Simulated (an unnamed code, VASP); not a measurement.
# Ru: VASP beside the unnamed code

The input INCAR:

```
PREC = Accurate
ENCUT = 520
EDIFF = 1E-6
ISMEAR = 0
SIGMA = 0.15
LREAL = F
LASPH = T
NELM = 60
ALGO = Fast
ISIF = 2
LWAVE = F
LCHARG = F
GGA = PE
NBANDS = 21
```

File KPOINTS:

```
regular mesh
0
Gamma
  18 18 10
```

The input POSCAR:

```
Ru
1.0
    2.6563000000      0.0000000000      0.0000000000
   -1.3281500000      2.3004232801      0.0000000000
    0.0000000000      0.0000000000      4.6404000000
Ru
2
Direct
    0.3333333333      0.6666666667      0.2500000000
    0.6666666667      0.3333333333      0.7500000000
```

Input for the unnamed code:

```yaml
crystal:
  lattice:
    - [2.6563, 0.0, 0.0]
    - [-1.32815, 2.3004232801, 0.0]
    - [0.0, 0.0, 4.6404]
  atoms:
    - { symbol: Ru, position: [0.3333333333, 0.6666666667, 0.25] }
    - { symbol: Ru, position: [0.6666666667, 0.3333333333, 0.75] }
basis:
  ecutwfc: 420
kpoints:
  mp_grid: { grid: [18, 18, 10] }
hamiltonian:
  xc: pbe
  pseudopotentials: { kind: paw, paw: { folder: soft_1 } }
scf:
  occupations: { method: gaussian, width: 0.15 }
output:
  forces: true
  stress: true
  eigenvalues: true
```

Alike in both runs: task single point; functional PBE; k mesh 18 × 18 × 10; occupations gaussian, width 0.15 eV; no spin polarisation.

|  | VASP | unnamed code |
| --- | --- | --- |
| version | VASP 6.6.1 | unnamed code |
| potentials or method | VASP PAW PBE potentials, release 64 (Ru_pv) | scalar-relativistic, plane waves, PAW |
| plane-wave cutoff (eV) | 520 | 420 |
| valence electrons in the cell | 28 | 32 |

```csv
,VASP,unnamed code,unnamed code less VASP
gap on the k mesh at the Fermi level (eV),none,none,-
pressure (GPa),-6.1,-6.1,+0.08
"traceless stress, the component that is largest in VASP (GPa)",-27.94,-27.99,-0.049
```

A gap of «none» marks a metal or a gap that the smearing closes. VASP's potentials hold 28 valence electrons a cell and the unnamed code's 32, so a difference there can come from the potentials and not from the codes.

Cost of the runs:

|  | VASP | unnamed code |
| --- | --- | --- |
| wall time | not given | 10 s |
| run on | 1 core | 1 thread |
| processor | Intel Xeon Platinum 8488C (Sapphire Rapids) | Arm Neoverse N1 |
| launch command | `mpirun -np 1 vasp_std > vasp.out` | `dft run input.yaml --threads 1 --pin off --max-ram 2048MiB --backend cpu --events-out ev --progress --plain --runs-dir out` |

Each run was timed once on a host shared with other jobs, which can slow it. A run may also have computed things that aren't shown. The unnamed code was a development build.
